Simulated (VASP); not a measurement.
# Ni (Im-3m) in VASP: a series of runs

Ni is run at these levels: PBE; tasks: single point, relaxation of cell and atoms.

All numbers are computed with VASP 6.6.1; they aren't measurements. Logs are shortened: lines on timing, memory, paths and dates and some standing lists are left out, and cuts for length are marked.

### Step 1. The cell of the first run

The structure is cubic, space group Im-3m (No. 229). The conventional cell has a = 2.800 Å, b = 2.800 Å, c = 2.800 Å, α = 90.00°, β = 90.00°, γ = 90.00°. Ni (site symmetry m-3m) has 14 Ni at 2.43 to 2.80 Å within 3.2 Å.

This isn't the form of Ni at room conditions, which is fcc.

### Step 2. Single point, PBE, collinear spin, ferromagnetic start

File INCAR:

```
  PREC = Accurate
  ENCUT = 520
  EDIFF = 1E-6
  ISMEAR = 0
  SIGMA = 0.1
  LREAL = False
  LASPH = True
  NELM = 150
  ALGO = Normal
  ISIF = 2
  LWAVE = False
  LCHARG = False
  ISPIN = 2
  MAGMOM = 0.64
  LORBIT = 11
  LMAXMIX = 4
  GGA = PE
  NBANDS = 15
```

File KPOINTS:

```
regular mesh
0
Gamma
  22 22 22
```

File POSCAR:

```
Ni
1.0
   -1.4002397442      1.4002397442      1.4002397442
    1.4002397442     -1.4002397442      1.4002397442
    1.4002397442      1.4002397442     -1.4002397442
Ni
1
Direct
    0.0000000000      0.0000000000      0.0000000000
```

Potentials or basis: VASP PAW PBE potentials, release 64 (Ni).

On the command line:

```bash
$ cat potpaw_PBE.64/Ni/POTCAR > POTCAR
$ mpirun -np 1 vasp_std > vasp.out
```

OUTCAR:

```text
PREC = Accurate
   ENCUT = 520
   EDIFF = 1E-6
   ISMEAR = 0
   LREAL = False
   LASPH = True
   NELM = 150
   ISIF = 2
   ISPIN = 2
   LORBIT = 11
   GGA = PE

 ion  position               nearest neighbor table
   1  0.000  0.000  0.000-

  LATTYP: Found a body centered cubic cell.
 ALAT       =     2.8004794884

  Lattice vectors:

 A1 = (  -1.4002397442,   1.4002397442,   1.4002397442)
 A2 = (   1.4002397442,  -1.4002397442,   1.4002397442)
 A3 = (   1.4002397442,   1.4002397442,  -1.4002397442)

Analysis of symmetry for initial positions (statically):
=====================================================================
 Subroutine PRICEL returns:
 Original cell was already a primitive cell.

 Routine SETGRP: Setting up the symmetry group for a
 body centered cubic supercell.

 Subroutine GETGRP returns: Found 48 space group operations
 (whereof 48 operations were pure point group operations)
 out of a pool of 48 trial point group operations.

The static configuration has the point symmetry O_h .

Analysis of symmetry for dynamics (positions and initial velocities):
=====================================================================
 Subroutine PRICEL returns:
 Original cell was already a primitive cell.

 Routine SETGRP: Setting up the symmetry group for a
 body centered cubic supercell.

 Subroutine GETGRP returns: Found 48 space group operations
 (whereof 48 operations were pure point group operations)
 out of a pool of 48 trial point group operations.

The dynamic configuration has the point symmetry O_h .

Analysis of structural, dynamic, and magnetic symmetry:
=====================================================================
 Subroutine PRICEL returns:
 Original cell was already a primitive cell.

 Routine SETGRP: Setting up the symmetry group for a
 body centered cubic supercell.

 Subroutine GETGRP returns: Found 48 space group operations
 (whereof 48 operations were pure point group operations)
 out of a pool of 48 trial point group operations.

The overall configuration has the point symmetry O_h .

 Subroutine INISYM returns: Found 48 space group operations
 (whereof 48 operations are pure point group operations),
 and found     1 'primitive' translations

----------------------------------------------------------------------------------------

                                     Primitive cell

  volume of cell :      10.9816

  direct lattice vectors                    reciprocal lattice vectors
    -1.400239744  1.400239744  1.400239744     0.000000000  0.357081708  0.357081708
[... 128 lines left out ...]
  ext. energy  EPLUGINS =         0.00000000
  ---------------------------------------------------
  free energy    TOTEN  =        -5.38033617 eV

  energy without entropy =       -5.37334056  energy(sigma->0) =       -5.37683837

 E-fermi :   9.1080     XC(G=0): -13.1951

 val. band max:        9.1001588914   @ k =  -0.3182  -0.4545   0.0455
 cond. band min:       9.1112172616   @ k =  -0.3182   0.3182   0.0909
 fundamental gap:      0.0110583703
 Fermi energy:         9.1080436595

 spin component 1

 k-point     1 :       0.0000    0.0000    0.0000
  band No.  band energies     occupation
      1       0.2967      1.00000
      2       6.8584      1.00000
      3       6.8584      1.00000
      4       6.8584      1.00000
      5       8.2615      1.00000
      6       8.2615      1.00000
      7      35.4796      0.00000
      8      35.4796      0.00000
      9      35.4796      0.00000
     10      40.3158      0.00000
     11      40.3158      0.00000
     12      41.2105      0.00000
     13      41.2105      0.00000
     14      41.2105      0.00000
[... 403 lines left out ...]
      4       7.5805      1.00000
      5       8.0144      1.00000
      6       8.3240      1.00000
      7      28.3607      0.00000
      8      30.1001      0.00000
      9      33.5750      0.00000
     10      35.4573      0.00000
     11      38.5741      0.00000
     12      39.6940      0.00000
     13      44.0757      0.00000
     14      44.6131      0.00000
     15      48.8567      0.00000

 [... further k-points ...]

 spin component 2

 k-point     1 :       0.0000    0.0000    0.0000
  band No.  band energies     occupation
      1       0.2818      1.00000
      2       7.5236      1.00000
      3       7.5236      1.00000
      4       7.5236      1.00000
      5       8.7279      1.00000
      6       8.7279      1.00000
      7      35.3789      0.00000
      8      35.3789      0.00000
      9      35.3789      0.00000
     10      40.2398      0.00000
     11      40.2398      0.00000
     12      41.3863      0.00000
     13      41.3863      0.00000
     14      41.3863      0.00000
[... 403 lines left out ...]
      4       8.2658      1.00000
      5       8.4894      1.00000
      6       8.7970      0.99999
      7      28.4117      0.00000
      8      30.1461      0.00000
      9      33.6828      0.00000
     10      35.4227      0.00000
     11      38.6060      0.00000
     12      39.7585      0.00000
     13      44.1586      0.00000
     14      44.6065      0.00000
     15      48.9929      0.00000

 [... further k-points ...]

------------------------ aborting loop because EDIFF is reached ----------------------------------------

  FORCE on cell =-STRESS in cart. coord.  units (eV):
  Direction    XX          YY          ZZ          XY          YZ          ZX
  --------------------------------------------------------------------------------------
  -------------------------------------------------------------------------------------
  Total       -0.0172546     -0.0172546     -0.0172546      0.0000000     -0.0000000      0.0000000
  in kB       -2.5173715     -2.5173715     -2.5173715      0.0000000     -0.0000000      0.0000000
  external PRESSURE =      -2.5173715 kB  Pullay stress =       0.0000000 kB

 VOLUME and BASIS-vectors are now :
 -----------------------------------------------------------------------------
  energy-cutoff  :      520.00
  volume of cell :       10.98
      direct lattice vectors                 reciprocal lattice vectors
    -1.400239744  1.400239744  1.400239744     0.000000000  0.357081708  0.357081708
     1.400239744 -1.400239744  1.400239744     0.357081708  0.000000000  0.357081708
     1.400239744  1.400239744 -1.400239744     0.357081708  0.357081708  0.000000000

 POSITION                                       TOTAL-FORCE (eV/Angst)
 -----------------------------------------------------------------------------------
      0.00000      0.00000      0.00000        -0.000000      0.000000     -0.000000
 -----------------------------------------------------------------------------------
    total drift:                                0.000000     -0.000000      0.000000

  FREE ENERGIE OF THE ION-ELECTRON SYSTEM (eV)
  ---------------------------------------------------
  free  energy   TOTEN  =        -5.3803361674 eV

  energy  without entropy=       -5.3733405628  energy(sigma->0) =       -5.37683837

 total charge

# of ion       s       p       d       tot
------------------------------------------
    1        0.487   0.480   8.331   9.298

 magnetization (x)

# of ion       s       p       d       tot
------------------------------------------
    1       -0.004  -0.016   0.573   0.552
```

OSZICAR:

```text
N       E                     dE             d eps       ncg     rms          rms(c)
DAV:   1     0.327129563247E+02    0.32713E+02   -0.42288E+03 20911   0.853E+02
DAV:   2    -0.492428551791E+01   -0.37637E+02   -0.35063E+02 22431   0.161E+02
DAV:   3    -0.634252454247E+01   -0.14182E+01   -0.13993E+01 24090   0.306E+01
DAV:   4    -0.635103746296E+01   -0.85129E-02   -0.85116E-02 23869   0.227E+00
DAV:   5    -0.635114097802E+01   -0.10352E-03   -0.10351E-03 24547   0.224E-01    0.950E+00
DAV:   6    -0.569921557240E+01    0.65193E+00   -0.12507E+01 28633   0.383E+01    0.569E+00
DAV:   7    -0.539660358222E+01    0.30261E+00   -0.22317E+00 26758   0.147E+01    0.190E+00
DAV:   8    -0.538242859154E+01    0.14175E-01   -0.29767E-02 26471   0.116E+00    0.837E-01
DAV:   9    -0.538066891050E+01    0.17597E-02   -0.14582E-03 32279   0.214E-01    0.233E-01
DAV:  10    -0.538034150127E+01    0.32741E-03   -0.22909E-04 33299   0.712E-02    0.566E-02
DAV:  11    -0.538033577639E+01    0.57249E-05   -0.11217E-04 29954   0.763E-02    0.243E-02
DAV:  12    -0.538033616739E+01   -0.39100E-06   -0.14196E-06 20091   0.121E-02
   1 F= -.53803362E+01 E0= -.53768384E+01  d E =-.699560E-02  mag=     0.5438
```

Run time: 51 s. Hardware: 1 thread of AMD EPYC 9R45 (Zen 5), shared host; peak memory 0.15 GiB.

Results:

```
Free energy                                           : -5.3803 eV
Pressure                                              : -0.3 GPa
Net moment                                            : 0.54 μB per cell
Site moments                                          : Ni +0.55 μB
Valence electrons inside the program's atomic spheres : Ni 9.30
```

### Step 3. Single point, PBE, collinear spin, ferromagnetic start

File INCAR:

```
PREC = Accurate ; ENCUT = 520
EDIFF = 1E-6 ; ISMEAR = 0
SIGMA = 0.1 ; LREAL = F
LASPH = T ; NELM = 150
ALGO = Normal ; ISIF = 2
LWAVE = F ; LCHARG = F
ISPIN = 2 ; MAGMOM = 0.59
LORBIT = 11 ; LMAXMIX = 4
GGA = PE ; NBANDS = 15
```

File KPOINTS:

```
Automatic mesh
0
Gamma
  22 22 22
```

POSCAR is that of step 2.

Potentials or basis: VASP PAW PBE potentials, release 64 (Ni).

On the command line:

```bash
$ cat potpaw_PBE.64/Ni/POTCAR > POTCAR
$ mpirun -np 1 vasp_std > vasp.out
```

Wall time 52 s (1 thread of AMD EPYC 9R45 (Zen 5), shared host); peak memory 0.16 GiB.

Results (log left out):

```yaml
Free_energy: -5.3803 eV
Pressure: -0.2 GPa
Net_moment: 0.54 μB per cell
Site_moments: Ni +0.55 μB
Valence_electrons_inside_the_program's_atomic_spheres: Ni 9.30
```

Levels at points of the mesh, in eV from the Fermi level:
Spin up:
| k point | band 3 | band 4 | band 5 | band 6 | band 7 | band 8 |
| --- | --- | --- | --- | --- | --- | --- |
| (0.00, 0.00, 0.00) | -2.25 | -2.25 | -0.85 | -0.85 | 26.37 | 26.37 |
| (0.50, 0.00, 0.00) | -0.93 | -0.70 | -0.04 | 0.30 | 6.43 | 19.04 |
| (0.50, 0.50, 0.50) | -0.26 | -0.26 | -0.26 | 9.74 | 9.74 | 9.74 |
Spin down:
| k point | band 2 | band 3 | band 4 | band 5 | band 6 | band 7 | band 8 | band 9 |
| --- | --- | --- | --- | --- | --- | --- | --- | --- |
| (0.00, 0.00, 0.00) | -1.58 | -1.58 | -1.58 | -0.38 | -0.38 | 26.27 | 26.27 | 26.27 |
| (0.50, 0.00, 0.00) | -2.55 | -0.39 | -0.22 | 0.27 | 0.72 | 6.77 | 18.97 | 20.02 |
| (0.50, 0.50, 0.50) | -3.79 | 0.49 | 0.49 | 0.49 | 9.77 | 9.77 | 9.77 | 15.69 |

[end of part 1 of 2]
